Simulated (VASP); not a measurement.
# BN (P6_3/mmc) in VASP: vibrations by perturbation theory with PBE

Aim: the vibrations by perturbation theory of BN with PBE.

All numbers are computed with VASP 6.6.1; they aren't measurements. Logs are shortened: lines on timing, memory, paths and dates and some standing lists are left out, and cuts for length are marked.

## 1. The cell of the first run

The structure is hexagonal, space group P6_3/mmc (No. 194). Conventional cell: a = 2.512 Å, b = 2.512 Å, c = 8.420 Å, α = 90.00°, β = 90.00°, γ = 120.00°. Within 1.9 Å of B (site symmetry -6m2) lie 3 N at 1.45 Å. N (site symmetry -6m2) has 3 B at 1.45 Å within 1.9 Å.

## 2. Vibrations by perturbation theory, PBE

File INCAR:

```
ALGO     = Normal         # electronic algorithm
EDIFF    = 1E-8           # SCF threshold, eV
ENCUT    = 520            # plane-wave cutoff, eV
GGA      = PE             # functional
IBRION   = 8              # ionic algorithm
ISIF     = 2              # what is computed and relaxed
ISMEAR   = 0              # smearing method
KPAR     = 2            
LASPH    = T              # aspherical terms in the spheres
LCHARG   = F              # write CHGCAR
LREAL    = F              # projectors in reciprocal space
LWAVE    = F              # write WAVECAR
NELM     = 60             # most SCF steps
NSW      = 1              # ionic steps
PREC     = Accurate       # precision mode
SIGMA    = 0.05           # smearing width, eV
```

File KPOINTS:

```
k-points
0
Gamma
  10 6 4
```

File POSCAR:

```
BN
1.0
    2.5116193520      0.0000000000      0.0000000000
    0.0000000000      4.3502523269      0.0000000000
    0.0000000000      0.0000000000      8.4203711562
B N
4 4
Direct
    0.0000000000      0.3333333333      0.2500000000
    0.5000000000      0.8333333333      0.2500000000
    0.5000000000      0.1666666667      0.7500000000
    1.0000000000      0.6666666667      0.7500000000
    0.0000000000      0.3333333333      0.7500000000
    0.5000000000      0.8333333333      0.7500000000
    0.5000000000      0.1666666667      0.2500000000
    1.0000000000      0.6666666667      0.2500000000
```

Potentials or basis: VASP PAW PBE potentials, release 64 (B, N).

Command:

```
$ cat potpaw_PBE.64/B/POTCAR potpaw_PBE.64/N/POTCAR > POTCAR
$ mpirun -np 2 vasp_std > vasp.out
```

OUTCAR:

```text
EDIFF = 1E-8
   ENCUT = 520
   GGA = PE
   IBRION = 8
   ISIF = 2
   ISMEAR = 0
   LASPH = T
   LREAL = F
   NELM = 60
   NSW = 1
   PREC = Accurate

 ion  position               nearest neighbor table
   1  0.000  0.333  0.250-   7 1.45   7 1.45   8 1.45
   2  0.500  0.833  0.250-   8 1.45   8 1.45   7 1.45
   3  0.500  0.167  0.750-   5 1.45   5 1.45   6 1.45
   4  0.000  0.667  0.750-   6 1.45   6 1.45   5 1.45
   5  0.000  0.333  0.750-   3 1.45   3 1.45   4 1.45
   6  0.500  0.833  0.750-   4 1.45   4 1.45   3 1.45
   7  0.500  0.167  0.250-   1 1.45   1 1.45   2 1.45
   8  0.000  0.667  0.250-   2 1.45   2 1.45   1 1.45

  LATTYP: Found a simple orthorhombic cell.
 ALAT       =     2.5116193520
 B/A-ratio  =     1.7320508076
 C/A-ratio  =     3.3525666019

  Lattice vectors:

 A1 = (   2.5116193520,   0.0000000000,   0.0000000000)
 A2 = (   0.0000000000,   4.3502523269,   0.0000000000)
 A3 = (   0.0000000000,   0.0000000000,   8.4203711562)

Analysis of symmetry for initial positions (statically):
=====================================================================
 Subroutine PRICEL returns following result:

  LATTYP: Found a hexagonal cell.
 ALAT       =     2.5116193520
 C/A-ratio  =     3.3525666019

  Lattice vectors:

 A1 = (  -2.5116193520,   0.0000000000,   0.0000000000)
 A2 = (   1.2558096760,  -2.1751261635,   0.0000000000)
 A3 = (   0.0000000000,   0.0000000000,   8.4203711562)

   2 primitive cells build up your supercell.

 Routine SETGRP: Setting up the symmetry group for a
 simple orthorhombic supercell.

[... 825 lines left out ...]

  energy without entropy =       -0.25669663

------------------------ aborting loop because EDIFF is reached ----------------------------------------

 INTERNAL STRAIN TENSOR  FOR ION    5  DIRECTION 3   (eV/Angst):
 -----------------------------------------------------------------------------
    -0.00019  0.00000  0.00000
     0.00000  0.00085  0.00320
     0.00000  0.00320 -0.00067

 INTERNAL STRAIN TENSOR FOR ION    8 for displacements in x,y,z  (eV/Angst):
          X           Y           Z          XY          YZ          ZX
  --------------------------------------------------------------------------------
  x     0.00000     0.00000     0.00000    11.64220     0.00000     0.00000
  y    11.85741   -11.84879    -0.00209     0.00000     0.00000     0.00000
  z     0.00000    -0.00000     0.00000     0.00000    -0.00320     0.00000

 SECOND DERIVATIVES (NOT SYMMETRIZED)
 ------------------------------------
               1X          1Y          1Z          2X          2Y          2Z          3X          3Y          3Z          4X          4Y          4Z          5X          5Y          5Z          6X          6Y          6Z          7X          7Y          7Z          8X          8Y          8Z
  1X   -39.451429    0.000000    0.000000   -0.929069   -0.000000    0.000000    0.022543    0.000000    0.000000    0.024134   -0.000000    0.000000    0.013301    0.000000    0.000000    0.007486   -0.000000    0.000000   34.168241    0.000000    0.000000    6.144793   -0.000000    0.000000
  1Y     0.000000  -53.044007    0.000000    0.000000   12.695753    0.000000    0.000000    0.058775    0.000000    0.000000   -0.036944    0.000000    0.000000    0.016426    0.000000    0.000000   -0.043632    0.000000    0.000000   19.132089    0.000000    0.000000   21.221541    0.000000
  1Z     0.000000    0.000000  -14.292599    0.000000    0.000000    0.322418    0.000000   -0.000000    0.238776    0.000000    0.000000    0.215574    0.000000    0.000000   -0.300787    0.000000   -0.000000   -0.143425    0.000000   -0.000000    8.893979    0.000000    0.000000    5.066065
  2X    -0.929069   -0.000000    0.000000  -39.451429    0.000000    0.000000    0.024134   -0.000000    0.000000    0.022543    0.000000    0.000000    0.007486   -0.000000    0.000000    0.013301    0.000000    0.000000    6.144793   -0.000000    0.000000   34.168241    0.000000    0.000000
  2Y     0.000000   12.695753    0.000000    0.000000  -53.044007    0.000000    0.000000   -0.036944    0.000000    0.000000    0.058775    0.000000    0.000000   -0.043632    0.000000    0.000000    0.016426    0.000000    0.000000   21.221541    0.000000    0.000000   19.132089    0.000000
  2Z     0.000000    0.000000    0.322418    0.000000    0.000000  -14.292599    0.000000    0.000000    0.215574    0.000000   -0.000000    0.238776    0.000000   -0.000000   -0.143425    0.000000    0.000000   -0.300787    0.000000    0.000000    5.066065    0.000000   -0.000000    8.893979
  3X     0.022543    0.000000    0.000000    0.024134   -0.000000    0.000000  -39.451429    0.000000    0.000000   -0.929069   -0.000000    0.000000   34.168241    0.000000    0.000000    6.144793   -0.000000    0.000000    0.013301    0.000000    0.000000    0.007486   -0.000000    0.000000
  3Y     0.000000    0.058775    0.000000    0.000000   -0.036944    0.000000    0.000000  -53.044007    0.000000    0.000000   12.695753    0.000000    0.000000   19.132089    0.000000    0.000000   21.221541    0.000000    0.000000    0.016426    0.000000    0.000000   -0.043632    0.000000
  3Z     0.000000   -0.000000    0.238776    0.000000    0.000000    0.215574    0.000000    0.000000  -14.292599    0.000000    0.000000    0.322418    0.000000   -0.000000    8.893979    0.000000    0.000000    5.066065    0.000000    0.000000   -0.300787    0.000000   -0.000000   -0.143425
  4X     0.024134   -0.000000    0.000000    0.022543    0.000000    0.000000   -0.929069   -0.000000    0.000000  -39.451429    0.000000    0.000000    6.144793   -0.000000    0.000000   34.168241    0.000000    0.000000    0.007486   -0.000000    0.000000    0.013301    0.000000    0.000000
  4Y     0.000000   -0.036944    0.000000    0.000000    0.058775    0.000000    0.000000   12.695753    0.000000    0.000000  -53.044007    0.000000    0.000000   21.221541    0.000000    0.000000   19.132089    0.000000    0.000000   -0.043632    0.000000    0.000000    0.016426    0.000000
  4Z     0.000000    0.000000    0.215574    0.000000   -0.000000    0.238776    0.000000    0.000000    0.322418    0.000000    0.000000  -14.292599    0.000000    0.000000    5.066065    0.000000   -0.000000    8.893979    0.000000   -0.000000   -0.143425    0.000000    0.000000   -0.300787
  5X    -0.012224    0.000000    0.000000   -0.024110   -0.000000    0.000000   34.220221   -0.000000    0.000000    6.164867   -0.000000    0.000000  -42.628594    0.000000    0.000000    2.288307    0.000000    0.000000   -0.003590   -0.000000    0.000000   -0.004878   -0.000000    0.000000
  5Y     0.000000    0.021875    0.000000    0.000000   -0.050941    0.000000    0.000000   19.141822    0.000000    0.000000   21.207120    0.000000    0.000000  -54.125898    0.000000    0.000000   13.783803    0.000000    0.000000    0.010231    0.000000    0.000000    0.011988    0.000000
  5Z     0.000000    0.000000   -0.302081    0.000000   -0.000000   -0.144886    0.000000   -0.000000    8.890547    0.000000    0.000000    5.064874    0.000000    0.000000  -10.019577    0.000000   -0.000000   -3.950712    0.000000   -0.000000    0.270435    0.000000    0.000000    0.191400
  6X    -0.024110   -0.000000    0.000000   -0.012224    0.000000    0.000000    6.164867   -0.000000    0.000000   34.220221   -0.000000    0.000000    2.288307    0.000000    0.000000  -42.628594    0.000000    0.000000   -0.004878   -0.000000    0.000000   -0.003590   -0.000000    0.000000
  6Y     0.000000   -0.050941    0.000000    0.000000    0.021875    0.000000    0.000000   21.207120    0.000000    0.000000   19.141822    0.000000    0.000000   13.783803    0.000000    0.000000  -54.125898    0.000000    0.000000    0.011988    0.000000    0.000000    0.010231    0.000000
  6Z     0.000000   -0.000000   -0.144886    0.000000    0.000000   -0.302081    0.000000    0.000000    5.064874    0.000000   -0.000000    8.890547    0.000000   -0.000000   -3.950712    0.000000    0.000000  -10.019577    0.000000    0.000000    0.191400    0.000000   -0.000000    0.270435
  7X    34.220221   -0.000000    0.000000    6.164867   -0.000000    0.000000   -0.012224    0.000000    0.000000   -0.024110   -0.000000    0.000000   -0.003590   -0.000000    0.000000   -0.004878   -0.000000    0.000000  -42.628594    0.000000    0.000000    2.288307    0.000000    0.000000
  7Y     0.000000   19.141822    0.000000    0.000000   21.207120    0.000000    0.000000    0.021875    0.000000    0.000000   -0.050941    0.000000    0.000000    0.010231    0.000000    0.000000    0.011988    0.000000    0.000000  -54.125898    0.000000    0.000000   13.783803    0.000000
  7Z     0.000000   -0.000000    8.890547    0.000000    0.000000    5.064874    0.000000    0.000000   -0.302081    0.000000   -0.000000   -0.144886    0.000000   -0.000000    0.270435    0.000000    0.000000    0.191400    0.000000    0.000000  -10.019577    0.000000   -0.000000   -3.950712
  8X     6.164867   -0.000000    0.000000   34.220221   -0.000000    0.000000   -0.024110   -0.000000    0.000000   -0.012224    0.000000    0.000000   -0.004878   -0.000000    0.000000   -0.003590   -0.000000    0.000000    2.288307    0.000000    0.000000  -42.628594    0.000000    0.000000
  8Y     0.000000   21.207120    0.000000    0.000000   19.141822    0.000000    0.000000   -0.050941    0.000000    0.000000    0.021875    0.000000    0.000000    0.011988    0.000000    0.000000    0.010231    0.000000    0.000000   13.783803    0.000000    0.000000  -54.125898    0.000000
  8Z     0.000000    0.000000    5.064874    0.000000   -0.000000    8.890547    0.000000   -0.000000   -0.144886    0.000000    0.000000   -0.302081    0.000000    0.000000    0.191400    0.000000   -0.000000    0.270435    0.000000   -0.000000   -3.950712    0.000000    0.000000  -10.019577

 Eigenvectors and eigenvalues of the dynamical matrix
 ----------------------------------------------------

   1 f  =   40.218208 THz   252.698457 2PiTHz 1341.535032 cm-1   166.329071 meV
             X         Y         Z           dx          dy          dz
      0.000000  1.450084  2.105093     0.375799    0.000000   -0.000000
      1.255810  3.625210  2.105093     0.375799    0.000000    0.000000
      1.255810  0.725042  6.315278    -0.375799   -0.000000   -0.000000
      0.000000  2.900168  6.315278    -0.375799   -0.000000    0.000000
      0.000000  1.450084  6.315278     0.329811    0.000000   -0.000000
      1.255810  3.625210  6.315278     0.329811    0.000000   -0.000000
      1.255810  0.725042  2.105093    -0.329811   -0.000000   -0.000000
      0.000000  2.900168  2.105093    -0.329811   -0.000000    0.000000
[... 243 lines left out ...]
  24 f/i=    0.490713 THz     3.083240 2PiTHz   16.368421 cm-1     2.029425 meV
             X         Y         Z           dx          dy          dz
      0.000000  1.450084  2.105093     0.000000   -0.330038    0.000000
      1.255810  3.625210  2.105093     0.000000   -0.330038    0.000000
      1.255810  0.725042  6.315278    -0.000000    0.330038    0.000000
      0.000000  2.900168  6.315278    -0.000000    0.330038    0.000000
      0.000000  1.450084  6.315278    -0.000000    0.375599    0.000000
      1.255810  3.625210  6.315278    -0.000000    0.375599    0.000000
      1.255810  0.725042  2.105093     0.000000   -0.375599    0.000000
      0.000000  2.900168  2.105093     0.000000   -0.375599    0.000000

--------------------------------------------------------------------------------------------------------

 ELASTIC MODULI CONTR FROM IONIC RELAXATION (kBar)
 Direction    XX          YY          ZZ          XY          YZ          ZX
 --------------------------------------------------------------------------------
 XX        -242.7997    242.6675      0.0179     -0.0000     -0.0000      0.0000
 YY         242.6675   -242.5354     -0.0179      0.0000      0.0000      0.0000
 ZZ           0.0179     -0.0179     -0.0000     -0.0000      0.0000      0.0000
 XY          -0.0000      0.0000     -0.0000   -234.8733     -0.0000      0.0000
 YZ          -0.0000      0.0000      0.0000     -0.0000     -0.0335      0.0000
 ZX           0.0000      0.0000      0.0000      0.0000      0.0000      0.0000
 --------------------------------------------------------------------------------
```

Wall time 7.1 min (2 MPI ranks of Intel Xeon 6975P-C (Granite Rapids), shared host); peak memory 0.47 GiB.

Results:

```
Highest phonon frequency at Γ, LO-TO splitting left out : 1342 cm⁻¹
```

Phonon frequencies in cm⁻¹ (negative: imaginary):
```tsv
q point	frequencies
(0.000, 0.000, 0.000)	-16 0 0 0 22 23 302 304 547 547 625 629 776 802 1146 1146 1242 1242 1287 1289 1341 1341 1342 1342
```

Caveat: some modes are imaginary.
